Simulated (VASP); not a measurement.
## Y2P: single point with PBE

Y2P, a sheet with vacuum:

```
Y P
1.0
     5.08049    0.00000    0.00000
    -2.54024    4.39983    0.00000
     0.00000    0.00000   23.80000
Y P
2 1
Direct
  0.33333 0.66667 0.29412
  0.66667 0.33333 0.29412
  0.00000 0.00000 0.29412
```

The cell was generated, and may not be a known phase.

```yaml
Program: VASP 6.6.1
Task: single point
Functional: PBE
Potentials_or_basis: VASP PAW PBE potentials, release 64 (Y_sv, P)
Cutoff: 400 eV
k_mesh: 3 × 3 × 1
Occupations: gaussian, width 0.1 eV
Spin: no spin polarisation
```

```yaml
Band_gap_on_the_k_mesh: zero (an odd number of electrons rules out a gap without spin polarisation)
```

Levels at points of the mesh, in eV from the Fermi level:
| k point | band 10 | band 11 | band 12 | band 13 | band 14 | band 15 | band 16 | band 17 | band 18 | band 19 |
| --- | --- | --- | --- | --- | --- | --- | --- | --- | --- | --- |
| (0.00, 0.00, 0.00) | -3.29 | -3.29 | -2.18 | -0.70 | 0.33 | 0.33 | 0.97 | 1.58 | 1.58 | 1.99 |

It took 88 s on 1 thread of Intel(R) Xeon(R) Processor (Emerald Rapids), on a shared host, peak memory 0.47 GiB.

Caveat: the k points lie up to 0.48 Å⁻¹ apart, too coarse for converged energies and pressures of a metal.
